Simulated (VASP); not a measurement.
# Pt (I4_1/amd) in VASP: notebook

The runs below take Pt through relaxation of cell and atoms, relaxation of shape and atoms at fixed volume, with PBE.

Everything below comes from runs of VASP 6.6.1. Logs are shortened: lines on timing, memory, paths and dates and some standing lists are left out, and cuts for length are marked.

## Step 1: The cell of the first run

The structure is tetragonal, space group I4_1/amd (No. 141). The conventional cell has a = 4.895 Å, b = 4.895 Å, c = 2.692 Å, α = 90.00°, β = 90.00°, γ = 90.00°. Pt (site symmetry -4m2) has 10 Pt at 2.54 to 3.17 Å within 3.4 Å.

## Step 2: Relaxation of cell and atoms, PBE

Input file INCAR:

```
SYSTEM = Pt
  ALGO = Normal
  EDIFF = 1E-7
  EDIFFG = -0.005
  ENCUT = 500
  GGA = PE
  GGA_COMPAT = .FALSE.
  IBRION = 2
  ISIF = 3
  ISMEAR = -1
  LASPH = .TRUE.
  LCHARG = .FALSE.
  LREAL = .FALSE.
  LWAVE = .FALSE.
  NELM = 120
  NELMIN = 4
  NSW = 60
  PREC = Accurate
  SIGMA = 0.05
```

Input file KPOINTS:

```
k-points
0
G
  16 16 16
  0 0 0
```

Input file POSCAR:

```
Pt
1.0
   -2.4476802092      2.4476802092      1.3462241151
    2.4476802092     -2.4476802092      1.3462241151
    2.4476802092      2.4476802092     -1.3462241151
Pt
2
Direct
   -0.3750000000     -0.1250000000     -0.2500000000
    0.3750000000      0.1250000000      0.2500000000
```

Potentials or basis: VASP PAW PBE potentials, release 64 (Pt).

Started as:

```
$ cat potpaw_PBE.64/Pt/POTCAR > POTCAR
$ mpirun -np 1 vasp_std > vasp.out
```

OUTCAR:

```text
SYSTEM = Pt
   EDIFF = 1E-7
   EDIFFG = -0.005
   ENCUT = 500
   GGA = PE
   IBRION = 2
   ISIF = 3
   ISMEAR = -1
   LASPH = .TRUE.
   LREAL = .FALSE.
   NELM = 120
   NELMIN = 4
   NSW = 60
   PREC = Accurate

 ion  position               nearest neighbor table
   1  0.625  0.875  0.750-   2 2.54   2 2.54   2 2.54   2 2.54   2 3.17   2 3.17   2 3.17   2 3.17

   2  0.375  0.125  0.250-   1 2.54   1 2.54   1 2.54   1 2.54   1 3.17   1 3.17   1 3.17   1 3.17

  LATTYP: Found a body centered tetragonal cell.
 ALAT       =     4.8953604184
 C/A-ratio  =     0.5500000000

  Lattice vectors:

 A1 = (  -2.4476802092,   2.4476802092,   1.3462241151)
 A2 = (   2.4476802092,  -2.4476802092,   1.3462241151)
 A3 = (   2.4476802092,   2.4476802092,  -1.3462241151)

Analysis of symmetry for initial positions (statically):
=====================================================================
 Subroutine PRICEL returns:
 Original cell was already a primitive cell.

 Routine SETGRP: Setting up the symmetry group for a
 body centered tetragonal supercell.

 Subroutine GETGRP returns: Found 16 space group operations
 (whereof  4 operations were pure point group operations)
 out of a pool of 16 trial point group operations.

The static configuration has the point symmetry C_2h.
 The point group associated with its full space group is D_4h.

Analysis of symmetry for dynamics (positions and initial velocities):
=====================================================================
 Subroutine PRICEL returns:
 Original cell was already a primitive cell.

 Routine SETGRP: Setting up the symmetry group for a
 body centered tetragonal supercell.

 Subroutine GETGRP returns: Found 16 space group operations
 (whereof  4 operations were pure point group operations)
 out of a pool of 16 trial point group operations.

The dynamic configuration has the point symmetry C_2h.
 The point group associated with its full space group is D_4h.

 Subroutine INISYM returns: Found 16 space group operations
 (whereof  4 operations are pure point group operations),
 and found     1 'primitive' translations

----------------------------------------------------------------------------------------

                                     Primitive cell

  volume of cell :      32.2617

  direct lattice vectors                    reciprocal lattice vectors
    -2.447680209  2.447680209  1.346224115     0.000000000  0.204275051  0.371409184
     2.447680209 -2.447680209  1.346224115     0.204275051  0.000000000  0.371409184
     2.447680209  2.447680209 -1.346224115     0.204275051  0.204275051  0.000000000

  length of vectors
     3.714107723  3.714107723  3.714107723     0.423878613  0.423878613  0.288888548

  position of ions in fractional coordinates (direct lattice)
     0.625000000  0.875000000  0.750000000
     0.375000000  0.125000000  0.250000000

  ion indices of the primitive-cell ions
   primitive index   ion index
                 1           1
                 2           2

----------------------------------------------------------------------------------------

 KPOINTS: k-points

Automatic generation of k-mesh.
 Grid dimensions read from file:
 generate k-points for:   16   16   16

 Generating k-lattice:

  Cartesian coordinates                     Fractional coordinates (reciprocal lattice)
     0.000000000  0.012767191  0.023213074     0.062500000  0.000000000 -0.000000000
     0.012767191  0.000000000  0.023213074     0.000000000  0.062500000 -0.000000000
     0.012767191  0.012767191  0.000000000     0.000000000  0.000000000  0.062500000

  Length of vectors
     0.026492413  0.026492413  0.018055534

  Shift w.r.t. Gamma in fractional coordinates (k-lattice)
     0.000000000  0.000000000  0.000000000

 Subroutine IBZKPT returns following result:
 ===========================================

 Found    349 irreducible k-points:

 Following reciprocal coordinates:
            Coordinates               Weight
  0.000000  0.000000  0.000000      1.000000
  0.062500  0.000000 -0.000000      8.000000
  0.125000  0.000000 -0.000000      8.000000
  0.187500  0.000000 -0.000000      8.000000
  0.250000  0.000000 -0.000000      8.000000
  0.312500  0.000000 -0.000000      8.000000
[... 16 lines left out ...]
 -0.125000  0.062500  0.000000     16.000000
 -0.062500  0.062500  0.000000      4.000000
 [... further k-points ...]
   k-points           NKPTS =    349   k-points in BZ     NKDIM =    349   number of bands    NBANDS=     14
   number of dos      NEDOS =    301   number of ions     NIONS =      2
   total plane-waves  NPLWV =  21952
   dimension x,y,z NGX =    28 NGY =   28 NGZ =   28
   dimension x,y,z NGXF=    56 NGYF=   56 NGZF=   56
   ions per type =               2
   NGX,Y,Z   is equivalent  to a cutoff of  12.53, 12.53, 12.53 a.u.
   NGXF,Y,Z  is equivalent  to a cutoff of  25.07, 25.07, 25.07 a.u.
 SYSTEM =  Pt
   PREC   = accura    normal or accurate (medium, high low for compatibility)
   ISTART =      0    job   : 0-new  1-cont  2-samecut
   ICHARG =      2    charge: 1-file 2-atom 10-const
   ISPIN  =      1    spin polarized calculation?
   LNONCOLLINEAR =      F non collinear calculations
   LSORBIT =      F    spin-orbit coupling
   LASPH  =      T    aspherical Exc in radial PAW
   ENCUT  =  500.0 eV  36.75 Ry    6.06 a.u.   6.77  6.77  6.77*2*pi/ulx,y,z
   NELM   =    120;   NELMIN=  4; NELMDL= -5     # of ELM steps
   EDIFF  = 0.1E-06   stopping-criterion for ELM
   LREAL  =      F    real-space projection
   EDIFFG = -.5E-02   stopping-criterion for IOM
   NSW    =     60    number of steps for IOM
   IBRION =      2    ionic relax: 0-MD 1-quasi-New 2-CG
   NFREE  =      1    steps in history (QN), initial steepest desc. (CG)
   ISIF   =      3    stress and relaxation
   ISYM   =      2    0-nonsym 1-usesym 2-fastsym
   POTIM  = 0.5000    time-step for ionic-motion
   TEBEG  =    0.0;   TEEND  =   0.0 temperature during run
   PSTRESS=    0.0 pullay stress
   NELECT =      20.0000    total number of electrons
   NUPDOWN=      -1.0000    fix difference up-down
   EMIN   =  10.00;   EMAX   =-10.00  energy-range for DOS
   EFERMI =   0.00;   METHOD = LEGACY
   ISMEAR =    -1;   SIGMA  =   0.05  broadening in eV -4-tet -1-fermi 0-gaus
   EFERMI_NEDOS =   21; number of points for ismear=-14 and -15
   IALGO  =     38    algorithm
   IMIX   =      4    mixing-type and parameters
     AMIX     =   0.40;   BMIX     =  1.00
     AMIX_MAG =   1.60;   BMIX_MAG =  1.00
  volume/ion in A,a.u.               =      16.13       108.86
  Fermi-wavevector in a.u.,A,eV,Ry     =   1.395905  2.637878 26.511650  1.948551
  Thomas-Fermi vector in A             =   2.519311
   LORBIT       =      0    0 simple, 1 ext, 2 COOP (PROOUT), +10 PAW based schemes
   GGA     = PE    functional components
   LHFCALC =     F    Hartree Fock is set to
   AEXX    =    0.0000 exact exchange contribution
   IVDW    =     0    specifies the selected vdW correction
   LEPSILON=     F    determine dielectric tensor
   LRPA    =     F    only Hartree local field effects (RPA)
 conjugate gradient relaxation of ions
 non-spin polarized calculation
  energy-cutoff  :      500.00
  volume of cell :       32.26
 maximum number of plane-waves:       836
   NGX = 13   NGY = 13   NGZ = 13

--------------------------------------- Ionic step        1  -------------------------------------------

 number of electron      19.9999999 magnetization

 Free energy of the ion-electron system (eV)
  ---------------------------------------------------
  ext. energy  EPLUGINS =         0.00000000
  ---------------------------------------------------
  free energy    TOTEN  =       -11.51821182 eV

  energy without entropy =      -11.50182399  energy(sigma->0) =      -11.51001790

 E-fermi :  10.1162     XC(G=0): -12.9992

 val. band max:       10.1141592739   @ k =  -0.4375   0.3125   0.0625
 cond. band min:      10.1173909514   @ k =   0.3125   0.1250   0.0625
 fundamental gap:      0.0032316774
 Fermi energy:        10.1162453507

 k-point     1 :       0.0000    0.0000    0.0000
  band No.  band energies     occupation
      1       0.6075      2.00000
      2       3.4893      2.00000
      3       4.1078      2.00000
      4       4.7854      2.00000
      5       5.4168      2.00000
      6       8.4957      2.00000
      7       8.4957      2.00000
      8       8.5697      2.00000
      9       8.5697      2.00000
     10      10.5166      0.00067
     11      11.6682      0.00000
     12      15.3103      0.00000
     13      15.3103      0.00000
     14      21.8513      0.00000
[... 375 lines left out ...]
 k-point    24 :      -0.0625    0.0625    0.0000
  band No.  band energies     occupation
      1       0.6739      2.00000
      2       3.5353      2.00000
      3       4.1388      2.00000
      4       4.7672      2.00000
      5       5.3934      2.00000
      6       8.4835      2.00000
      7       8.5142      2.00000
      8       8.5943      2.00000
      9       8.5983      2.00000
     10      10.4622      0.00198
     11      11.4436      0.00000
     12      14.9462      0.00000
     13      15.6110      0.00000
     14      22.1485      0.00000

 [... further k-points ...]

------------------------ aborting loop because EDIFF is reached ----------------------------------------

  FORCE on cell =-STRESS in cart. coord.  units (eV):
  Direction    XX          YY          ZZ          XY          YZ          ZX
  --------------------------------------------------------------------------------------
  -------------------------------------------------------------------------------------
  Total        3.5448654      3.5448654      1.7734778     -0.0000000      0.0000000      0.0000000
  in kB      176.0449704    176.0449704     88.0743878     -0.0000000      0.0000000      0.0000000
  external PRESSURE =     146.7214429 kB  Pullay stress =       0.0000000 kB
[... 273 lines left out ...]
  energy  without entropy=      -11.5946025350  energy(sigma->0) =      -11.60427736

--------------------------------------- Ionic step        9  -------------------------------------------

 number of electron      20.0000001 magnetization

 Free energy of the ion-electron system (eV)
  ---------------------------------------------------
  ext. energy  EPLUGINS =         0.00000000
  ---------------------------------------------------
  free energy    TOTEN  =       -11.61400931 eV

  energy without entropy =      -11.59473110  energy(sigma->0) =      -11.60437021

 E-fermi :   9.0604     XC(G=0): -12.6493

 val. band max:        9.0571320075   @ k =  -0.3125   0.2500  -0.0000
 cond. band min:       9.0634505241   @ k =  -0.1875   0.1250  -0.0000
 fundamental gap:      0.0063185166
 Fermi energy:         9.0604391785

 k-point     1 :       0.0000    0.0000    0.0000
  band No.  band energies     occupation
      1       0.1736      2.00000
      2       3.1068      2.00000
      3       3.6057      2.00000
      4       4.0558      2.00000
      5       4.6545      2.00000
      6       7.7293      2.00000
      7       7.7293      2.00000
      8       7.7914      2.00000
      9       7.7914      2.00000
     10       9.3692      0.00415
     11      10.4387      0.00000
     12      14.0671      0.00000
     13      14.0671      0.00000
     14      19.7023      0.00000
[... 375 lines left out ...]
 k-point    24 :      -0.0625    0.0625    0.0000
  band No.  band energies     occupation
      1       0.2350      2.00000
      2       3.1484      2.00000
      3       3.6344      2.00000
      4       4.0416      2.00000
      5       4.6381      2.00000
      6       7.7167      2.00000
      7       7.7420      2.00000
      8       7.8109      2.00000
      9       7.8119      2.00000
     10       9.3218      0.01067
     11      10.2437      0.00000
     12      13.6966      0.00000
     13      14.3335      0.00000
     14      20.0156      0.00000

 [... further k-points ...]

------------------------ aborting loop because EDIFF is reached ----------------------------------------

  FORCE on cell =-STRESS in cart. coord.  units (eV):
  Direction    XX          YY          ZZ          XY          YZ          ZX
  --------------------------------------------------------------------------------------
  -------------------------------------------------------------------------------------
  Total        0.0024389      0.0024389      0.0011430      0.0000000      0.0000000      0.0000000
  in kB        0.1141312      0.1141312      0.0534892      0.0000000      0.0000000      0.0000000
  external PRESSURE =       0.0939172 kB  Pullay stress =       0.0000000 kB
[... 17 lines left out ...]
  FREE ENERGIE OF THE ION-ELECTRON SYSTEM (eV)
  ---------------------------------------------------
  free  energy   TOTEN  =       -11.6140093092 eV

  energy  without entropy=      -11.5947311009  energy(sigma->0) =      -11.60437021

 reached required accuracy - stopping structural energy minimisation
```

Run time: 8.4 min. Hardware: 1 thread of Oxide Virtual Turin-like, shared host; peak memory 0.25 GiB.

Results:

```yaml
Free_energy: -11.6140 eV
Relaxed_volume: 17.12 Å³/atom
Relaxed_cell: a = 3.804 Å, b = 3.804 Å, c = 3.804 Å, α = 97.28°, β = 97.28°, γ = 138.28°
Space_group_after_relaxing_to_0.1_Å: I4_1/amd (No. 141)
Energy_gained_by_relaxing: 47.9 meV/atom
Ionic_steps: 9
Pressure_after_relaxing: 0.0 GPa
Band_gap_on_the_k_mesh: zero (bands 10 and 11 overlap by 1.60 eV)
```

The path:
```csv
step,energy change (eV),largest force (eV/Å),pressure (GPa),volume (Å³)
1,0.0000,0.0000,14.67,32.26
2,0.3096,0.0000,-20.08,39.64
3,-0.0938,0.0000,-1.09,34.43
4,-0.0941,0.0000,-0.44,34.32
5,-0.0941,0.0000,-0.18,34.28
6,-0.0954,0.0000,0.43,34.17
7,-0.0958,0.0000,0.21,34.20
8,-0.0957,0.0000,-0.31,34.29
9,-0.0958,0.0000,0.01,34.24
```

Final structure:
```yaml
crystal:
  lattice:
    - [-2.51371, 2.51371, 1.35461]
    - [2.51371, -2.51371, 1.35461]
    - [2.51371, 2.51371, -1.35461]
  atoms:
    - { symbol: Pt, position: [0.62500, 0.87500, 0.75000] }
    - { symbol: Pt, position: [0.37500, 0.12500, 0.25000] }
```

Caveat: spin-orbit coupling is left out, which moves the levels of the heavy elements.

## Step 3: Relaxation of shape and atoms at fixed volume, PBE

This run uses another cell than the first one, of 11.67 Å³/atom.

Input file INCAR:

```
  PREC = Accurate
  ENCUT = 500
  EDIFF = 1E-7
  ISMEAR = -1
  SIGMA = 0.05
  LREAL = F
  LASPH = T
  NELM = 120
  ALGO = Normal
  ISIF = 4
  LWAVE = F
  LCHARG = F
  GGA = PE
  IBRION = 2
  NSW = 50
  EDIFFG = -0.005
  GGA_COMPAT = F
  NELMIN = 4
```

Input file KPOINTS:

```
regular mesh
0
Gamma
  16 16 16
```

Input file POSCAR:

```
Pt
1.0
   -2.2123423199      2.2123423199      1.1920746014
    2.2123423199     -2.2123423199      1.1920746014
    2.2123423199      2.2123423199     -1.1920746014
Pt
2
Direct
   -0.3750000000     -0.1250000000     -0.2500000000
    0.3750000000      0.1250000000      0.2500000000
```

Potentials or basis: VASP PAW PBE potentials, release 64 (Pt).

Started as:

```
$ cat potpaw_PBE.64/Pt/POTCAR > POTCAR
$ mpirun -np 1 vasp_std > vasp.out
```

Wall time 2.7 min (1 thread of Oxide Virtual Turin-like, shared host); peak memory 0.18 GiB.

It converged, with:

```yaml
Free_energy: -6.6101 eV
Energy_gained_by_relaxing: 0.0 meV/atom
Ionic_steps: 3
Pressure_after_relaxing: 216.4 GPa
Band_gap_on_the_k_mesh: zero (bands 10 and 11 overlap by 3.41 eV)
```

Final structure:
```
Pt
1.0
    -2.21216    2.21216    1.19227
     2.21216   -2.21216    1.19227
     2.21216    2.21216   -1.19227
Pt
2
Direct
  0.62500 0.87500 0.75000
  0.37500 0.12500 0.25000
```

Levels at points of the mesh, in eV from the Fermi level:
| k point | band 7 | band 8 | band 9 | band 10 | band 11 | band 12 | band 13 | band 14 |
| --- | --- | --- | --- | --- | --- | --- | --- | --- |
| (0.00, 0.00, 0.00) | -2.43 | -2.37 | -2.37 | 0.85 | 2.79 | 5.41 | 5.41 | 16.98 |
| (0.50, 0.00, 0.00) | -2.90 | -2.19 | -0.53 | -0.35 | 3.56 | 7.38 | 8.27 | 9.13 |
| (0.50, 0.50, 0.00) | -3.69 | -3.69 | -1.00 | -1.00 | -0.52 | -0.52 | 13.28 | 13.28 |
| (0.50, 0.50, 0.50) | -2.54 | -2.54 | -1.80 | -1.80 | -1.74 | -1.74 | 7.72 | 7.72 |

Caveat: spin-orbit coupling is left out, which moves the levels of the heavy elements.
